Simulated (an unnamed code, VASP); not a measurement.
**Two plane-wave programs on C**

```
C
1.0
     2.45591    0.00000    0.00000
    -1.22796    2.12688    0.00000
     0.00000    0.00000    7.01063
C
4
Direct
  0.00000 0.00000 0.25000
  0.00000 0.00000 0.75000
  0.33333 0.66667 0.25000
  0.66667 0.33333 0.75000
```

Alike in both runs: task single point; functional r2SCAN; k mesh 15 × 15 × 5; no spin polarisation.

|  | VASP | unnamed code |
| --- | --- | --- |
| version | VASP 6.6.1 | unnamed code |
| potentials or method | VASP PAW PBE potentials, release 64 (C) | plane waves (500 eV) with PAW, scalar-relativistic |
| plane-wave cutoff (eV) | 520 | 500 |
| occupations | methfessel-paxton of order 1, width 0.2 eV | cold, width 0.2 eV |
| valence electrons in the cell | 16 | 16 |

|  | VASP | unnamed code | unnamed code less VASP |
| --- | --- | --- | --- |
| pressure (GPa) | 0.7 | 0.0 | -0.64 |
| traceless stress, the component that is largest in VASP (GPa) | -0.69 | 0.07 | +0.755 |

VASP's potentials were made for PBE, not for r2SCAN.

Cost of the runs:

- unnamed code: 2.2 s of wall time on 2 threads of an Intel Xeon Platinum 8375C (Ice Lake), started by `dft run input.yaml --threads 2 --pin off --max-ram 5120MiB --backend cpu --events-out ev --progress --plain --runs-dir out`.

Each time is that of a single run on a shared host, so it is rough. A time includes anything else that the run computed. The unnamed code was a development build. These times show the scale of the cost.
